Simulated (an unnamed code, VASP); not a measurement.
**One calculation of Pt, two programs**

Contents of POSCAR:

```
Pt
1.0
    2.7606660000      0.0000000000      0.0000000000
   -1.3803330000      2.3908070000      0.0000000000
    0.0000000000      0.0000000000      4.7921340000
Pt
2
Direct
    0.6666666667      0.3333333333      0.7500000000
    0.3333333333      0.6666666667      0.2500000000
```

File INCAR.step1:

```
SYSTEM = Pt
  PREC = Accurate
  ENCUT = 630
  ISMEAR = 0
  SIGMA = 0.1
  LREAL = .FALSE.
  LASPH = .TRUE.
  NELM = 120
  NBANDS = 25
  GGA = PE
  ALGO = Normal
  EDIFF = 1E-5
  LWAVE = .TRUE.
  LCHARG = .FALSE.
  GGA_COMPAT = .FALSE.
```

INCAR.step2

```
SYSTEM = Pt
  PREC = Accurate
  ENCUT = 630
  EDIFF = 1E-6
  ISMEAR = 0
  SIGMA = 0.1
  LREAL = .FALSE.
  LASPH = .TRUE.
  NELM = 120
  ALGO = Normal
  ISIF = 2
  LWAVE = .FALSE.
  LCHARG = .TRUE.
  METAGGA = R2SCAN
  LMIXTAU = .TRUE.
  LELF = .TRUE.
  LVHAR = .TRUE.
  NBANDS = 25
  ISTART = 1
  GGA_COMPAT = .FALSE.
```

Contents of KPOINTS:

```
Automatic mesh
0
G
  14 14 7
  0 0 0
```

Input for the unnamed code:

```yaml
crystal:
  lattice:
    - [2.760666, 0.0, 0.0]
    - [-1.380333, 2.390807, 0.0]
    - [0.0, 0.0, 4.792134]
  atoms:
    - { symbol: Pt, position: [0.6666666666666666, 0.3333333333333333, 0.75] }
    - { symbol: Pt, position: [0.3333333333333333, 0.6666666666666666, 0.25] }
basis:
  ecutwfc: 520.0
kpoints:
  mp_grid:
    grid: [14, 14, 7]
hamiltonian:
  xc: r2scan
  pseudopotentials:
    kind: paw
scf:
  occupations:
    method: gaussian
output:
  stress: true
```

Alike in both runs: task single point; functional r2SCAN; k mesh 14 × 14 × 7; no spin polarisation.

|  | VASP | unnamed code |
| --- | --- | --- |
| version | VASP 6.6.1 | unnamed code |
| potentials or method | VASP PAW PBE potentials, release 64 (Pt_sv_GW), cutoff 630 eV | plane waves, PAW |
| occupations | gaussian, width 0.1 eV | gaussian |
| valence electrons in the cell | 36 | 36 |

The unnamed code gave:

```
pressure (GPa)                                                : -6.6
traceless stress, the component that is largest in VASP (GPa) : 0.94
```

Task: Which values does VASP return?

Result: Pressure (GPa): -7.3; traceless stress, the component that is largest in VASP (GPa): 0.97.

VASP's potentials were made for PBE, not for r2SCAN.

Neither program's run includes spin-orbit coupling.
